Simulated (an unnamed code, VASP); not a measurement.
# Two plane-wave programs on AlCo

```
CELL_PARAMETERS angstrom
2.79356 0.00000 0.00000
0.00000 2.79356 0.00000
0.00000 0.00000 2.79356
ATOMIC_POSITIONS crystal
Co 0.00000 0.00000 0.00000
Al 0.50000 0.50000 0.50000
```

Alike in both runs: functional LDA; k mesh 14 × 14 × 14; occupations gaussian, width 0.1 eV; no spin polarisation.

The unnamed code relaxed the structure, and its values are those at the end. VASP's run is a single point on that final structure, the one shown.

```csv
,VASP,unnamed code
version,VASP 6.6.1,unnamed code
potentials or method,"VASP PAW LDA potentials, release 64 (Co, Al), cutoff 600 eV","scalar-relativistic, plane waves, PAW"
valence electrons in the cell,12,20
```

```csv
,VASP,unnamed code,unnamed code less VASP
gap on the k mesh at the Fermi level (eV),none,none,-
pressure (GPa),0.3,0.0,-0.35
```

LDA's correlation is that of Perdew and Zunger in VASP and of Perdew and Wang (1992) in the unnamed code. A gap of «none» marks a metal or a gap that the smearing closes. VASP's potentials hold 12 valence electrons a cell and the unnamed code's 20, so a difference there can come from the potentials and not from the codes.

Run times:

- unnamed code: 2 s of wall time on 4 threads of an Intel Xeon 6975P-C (Granite Rapids), started by `dft run input.yaml --threads 4 --pin off --max-ram 10240MiB --backend cpu --events-out ev --progress --plain --runs-dir out`.

Each run was timed once on a host shared with other jobs, which can slow it. The unnamed code's time covers its whole relaxation, of 5 steps. The unnamed code was a development build. These times show the scale of the cost.
